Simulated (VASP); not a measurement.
# TePt in VASP: single point with PBE+D3(BJ)

Aim: the single point of TePt with PBE+D3(BJ).

Everything below comes from runs of VASP 6.6.1. Logs are shortened: lines on timing, memory, paths and dates and some standing lists are left out, and cuts for length are marked.

### Step 1. The cell of the first run

The cell holds a slab with vacuum, 8 atoms: a = 3.943 Å, b = 3.943 Å, c = 25.572 Å, α = 90.00°, β = 90.00°, γ = 120.00°.

### Step 2. Single point, PBE+D3(BJ) (layers slid over each other, then relaxed in part)

Input file INCAR:

```
SYSTEM = TePt
PREC     = Accurate       ! precision mode
ENCUT    = 400            ! plane-wave cutoff, eV
EDIFF    = 1E-6           ! SCF threshold, eV
ISMEAR   = 0              ! smearing method
SIGMA    = 0.1            ! smearing width, eV
LREAL    = .False.        ! projectors in reciprocal space
LASPH    = .True.         ! aspherical terms in the spheres
NELM     = 120            ! most SCF steps
ALGO     = Normal         ! electronic algorithm
ISIF     = 2              ! what is computed and relaxed
LWAVE    = .False.        ! write WAVECAR
LCHARG   = .False.        ! write CHGCAR
LDIPOL   = .True.       
IDIPOL   = 3            
DIPOL    = 0.5 0.5 0.387
GGA      = PE             ! functional
IVDW     = 12             ! dispersion correction
NBANDS   = 42             ! bands
GGA_COMPAT= .False.      
NELMDL   = -8
```

Input file KPOINTS:

```
regular mesh
0
Gamma
  9 9 1
  0 0 0
```

Input file POSCAR:

```
TePt
1.0
    3.9425954044      0.0000000000      0.0000000000
   -1.9712977022      3.4143877770      0.0000000000
    0.0000000000      0.0000000000     25.5723228434
Te Pt
4 4
Direct
    0.0000000000      0.0000000000      0.1759714996
    0.0000000000      0.0000000000      0.3333233208
    0.5000000000      0.3333333333      0.4411354869
    0.5000000000      0.3333333333      0.5984916279
    0.6666666667      0.3333333333      0.2255142671
    0.3333333333      0.6666666667      0.2838190176
    1.1666666667      0.6666666667      0.4906401886
    0.8333333333      1.0000000000      0.5489459674
```

Potentials or basis: VASP PAW PBE potentials, release 64 (Te, Pt).

The run is started by

```
> cat potpaw_PBE.64/Te/POTCAR potpaw_PBE.64/Pt/POTCAR > POTCAR
> mpirun -np 1 vasp_std > vasp.out
```

OUTCAR:

```text
SYSTEM = TePt
   PREC = Accurate
   ENCUT = 400
   EDIFF = 1E-6
   ISMEAR = 0
   LREAL = .False.
   LASPH = .True.
   NELM = 120
   ISIF = 2
   GGA = PE
   IVDW = 12
   NELMDL = -8
 IVDW          = 12

 ion  position               nearest neighbor table
   1  0.000  0.000  0.176-   5 2.61   5 2.61   5 2.61   6 3.58   6 3.58   6 3.58
   2  0.000  0.000  0.333-   6 2.60   6 2.60   6 2.60   3 3.26   5 3.58   5 3.58   5 3.58   3 3.64

   3  0.500  0.333  0.441-   7 2.60   7 2.60   7 2.60   2 3.26   8 3.58   8 3.58   8 3.58   2 3.64

   4  0.500  0.333  0.598-   8 2.61   8 2.61   8 2.61   7 3.58   7 3.58   7 3.58
   5  0.667  0.333  0.226-   1 2.61   1 2.61   1 2.61   6 2.72   6 2.72   6 2.72   2 3.58   2 3.58
                             2 3.58
   6  0.333  0.667  0.284-   2 2.60   2 2.60   2 2.60   5 2.72   5 2.72   5 2.72   1 3.58   1 3.58
                             1 3.58
   7  0.167  0.667  0.491-   3 2.60   3 2.60   3 2.60   8 2.72   8 2.72   8 2.72   4 3.58   4 3.58
                             4 3.58
   8  0.833  0.000  0.549-   4 2.61   4 2.61   4 2.61   7 2.72   7 2.72   7 2.72   3 3.58   3 3.58
                             3 3.58

  LATTYP: Found a hexagonal cell.
 ALAT       =     3.9425954044
 C/A-ratio  =     6.4861646252

  Lattice vectors:

 A1 = (   3.9425954044,   0.0000000000,   0.0000000000)
 A2 = (  -1.9712977022,   3.4143877770,   0.0000000000)
 A3 = (   0.0000000000,   0.0000000000,  25.5723228434)

Analysis of symmetry for initial positions (statically):
=====================================================================
 Subroutine PRICEL returns:
 Original cell was already a primitive cell.

 Routine SETGRP: Setting up the symmetry group for a
 hexagonal supercell.

 Subroutine GETGRP returns: Found  2 space group operations
 (whereof  1 operations were pure point group operations)
 out of a pool of 24 trial point group operations.

The static configuration has the point symmetry C_1 .
 The point group associated with its full space group is S_2 .

Analysis of symmetry for dynamics (positions and initial velocities):
=====================================================================
 Subroutine PRICEL returns:
 Original cell was already a primitive cell.

 Routine SETGRP: Setting up the symmetry group for a
 hexagonal supercell.

 Subroutine GETGRP returns: Found  2 space group operations
 (whereof  1 operations were pure point group operations)
[... 127 lines left out ...]
   NUPDOWN=      -1.0000    fix difference up-down
   EMIN   =  10.00;   EMAX   =-10.00  energy-range for DOS
   EFERMI =   0.00;   METHOD = LEGACY
   ISMEAR =     0;   SIGMA  =   0.10  broadening in eV -4-tet -1-fermi 0-gaus
   EFERMI_NEDOS =   21; number of points for ismear=-14 and -15
   IALGO  =     38    algorithm
   IMIX   =      4    mixing-type and parameters
     AMIX     =   0.40;   BMIX     =  1.00
     AMIX_MAG =   1.60;   BMIX_MAG =  1.00
  volume/ion in A,a.u.               =      43.03       290.38
  Fermi-wavevector in a.u.,A,eV,Ry     =   0.934358  1.765680 11.878212  0.873024
  Thomas-Fermi vector in A             =   2.061154
   LORBIT       =      0    0 simple, 1 ext, 2 COOP (PROOUT), +10 PAW based schemes
   GGA     = PE    functional components
   LHFCALC =     F    Hartree Fock is set to
   AEXX    =    0.0000 exact exchange contribution
   IVDW    =    12    specifies the selected vdW correction
   LEPSILON=     F    determine dielectric tensor
   LRPA    =     F    only Hartree local field effects (RPA)
 non-spin polarized calculation
 Gauss-broadening in eV      SIGMA  =   0.10
  energy-cutoff  :      400.00
  volume of cell :      344.24
 maximum number of plane-waves:      6301
 NGX is ok and might be reduce to    28
   NGX = 13   NGY = 13   NGZ = 83

 dipolmoment           0.000000      0.000000     -0.000000 electrons x Angstroem

 number of electron      64.0000007 magnetization

 dipolmoment           0.000000      0.000000      0.001990 electrons x Angstroem

 Free energy of the ion-electron system (eV)
  ---------------------------------------------------
  ext. energy  EPLUGINS =         0.00000000
  ---------------------------------------------------
  free energy    TOTEN  =       -39.41050878 eV

  energy without entropy =      -39.39396571  energy(sigma->0) =      -39.40223724

 E-fermi :   2.2756     XC(G=0):  -6.2674

 val. band max:        2.2447090343   @ k =  -0.3333  -0.4444   0.0000
 cond. band min:       2.2814745739   @ k =  -0.2222  -0.4444   0.0000
 fundamental gap:      0.0367655396
 Fermi energy:         2.2756267069

 k-point     1 :       0.0000    0.0000    0.0000
  band No.  band energies     occupation
      1     -10.8860      2.00000
      2     -10.3725      2.00000
      3     -10.0142      2.00000
      4      -9.6298      2.00000
      5      -4.1939      2.00000
      6      -3.1527      2.00000
[... 1069 lines left out ...]
     41       7.5233      0.00000
     42       7.9966      0.00000

 [... further k-points ...]

------------------------ aborting loop because EDIFF is reached ----------------------------------------

 vacuum level on the upper side and lower side of the slab       (xc-potential included)        -0.128        -0.154

 Edisp (eV)   -3.95377

 E8    (eV) :    -1.8637

  FORCE on cell =-STRESS in cart. coord.  units (eV):
  Direction    XX          YY          ZZ          XY          YZ          ZX
  --------------------------------------------------------------------------------------
  -------------------------------------------------------------------------------------
  Total       0.24608     0.08842    -0.29509     0.31333     0.05984     1.09191
  in kB       1.14530     0.41152    -1.37341     1.45832     0.27853     5.08198
  external pressure =        0.06 kB  Pullay stress =        0.00 kB

 VOLUME and BASIS-vectors are now :
 -----------------------------------------------------------------------------
  energy-cutoff  :      400.00
  volume of cell :      344.24
      direct lattice vectors                 reciprocal lattice vectors
     3.942595404  0.000000000  0.000000000     0.253640026  0.146439137  0.000000000
    -1.971297702  3.414387777  0.000000000     0.000000000  0.292878274  0.000000000
     0.000000000  0.000000000 25.572322843     0.000000000  0.000000000  0.039104778

 POSITION                                       TOTAL-FORCE (eV/Angst)
 -----------------------------------------------------------------------------------
      0.00000      0.00000      4.50000         0.000117      0.014158      0.023721
      0.00000      0.00000      8.52385        -0.140432     -0.034445     -0.020092
      1.31420      1.13813     11.28086         0.140432      0.034445      0.020092
      1.31420      1.13813     15.30482        -0.000117     -0.014158     -0.023721
      1.97130      1.13813      5.76692        -0.060802     -0.006984     -0.005089
     -0.00000      2.27626      7.25791        -0.037301     -0.011388      0.006744
     -0.65710      2.27626     12.54681         0.037301      0.011388     -0.006744
      3.28550      0.00000     14.03782         0.060802      0.006984      0.005089
 -----------------------------------------------------------------------------------
    total drift:                               -0.000462     -0.000123      0.226222

  FREE ENERGIE OF THE ION-ELECTRON SYSTEM (eV)
  ---------------------------------------------------
  free  energy   TOTEN  =       -43.3642812419 eV

  energy  without entropy=      -43.3477381699  energy(sigma->0) =      -43.35600971

 vacuum level on the upper side and lower side of the slab         6.716         6.689
```

OSZICAR:

```text
N       E                     dE             d eps       ncg     rms          rms(c)
DAV:   1     0.371029338616E+03    0.37103E+03   -0.22047E+04  3444   0.102E+03
DAV:   2    -0.110306415503E+02   -0.38206E+03   -0.35781E+03  4444   0.213E+02
DAV:   3    -0.397973131926E+02   -0.28767E+02   -0.27880E+02  4136   0.597E+01
[... 19 lines left out ...]
DAV:  23    -0.394104758028E+02   -0.18786E-04   -0.68444E-07  2698   0.373E-03    0.120E-03
DAV:  24    -0.394105004724E+02   -0.24670E-04   -0.90942E-07  2660   0.398E-03    0.156E-03
DAV:  25    -0.394105038868E+02   -0.34144E-05   -0.14027E-07  2496   0.135E-03    0.763E-04
DAV:  26    -0.394105083220E+02   -0.44352E-05   -0.12991E-07  2414   0.113E-03    0.529E-04
DAV:  27    -0.394105087807E+02   -0.45871E-06   -0.19468E-08  2408   0.488E-04
   1 F= -.43364281E+02 E0= -.43356010E+02  d E =-.165431E-01
```

It took 23 min on 1 thread of Intel Xeon 8259CL, shared host; peak memory 0.56 GiB.

Results:

* Free energy: -43.3643 eV
* Largest force: 0.146 eV/Å
* Band gap on the k mesh: zero (bands 32 and 33 overlap by 2.13 eV)
* Dispersion energy per atom: -0.494 eV

Forces on the atoms (eV/Å):
```
Te   0.000  0.014  0.024
Te  -0.140 -0.034 -0.020
Te   0.140  0.034  0.020
Te   0.000 -0.014 -0.024
Pt  -0.061 -0.007 -0.005
Pt  -0.037 -0.011  0.007
Pt   0.037  0.011 -0.007
Pt   0.061  0.007  0.005
```

Caveat: the cell differs from its parent crystal (layers slid over each other, then relaxed in part); spin-orbit coupling is left out, which moves the levels of the heavy elements.

The gap in the log of VASP goes by the Fermi energy; the results here count the filled bands.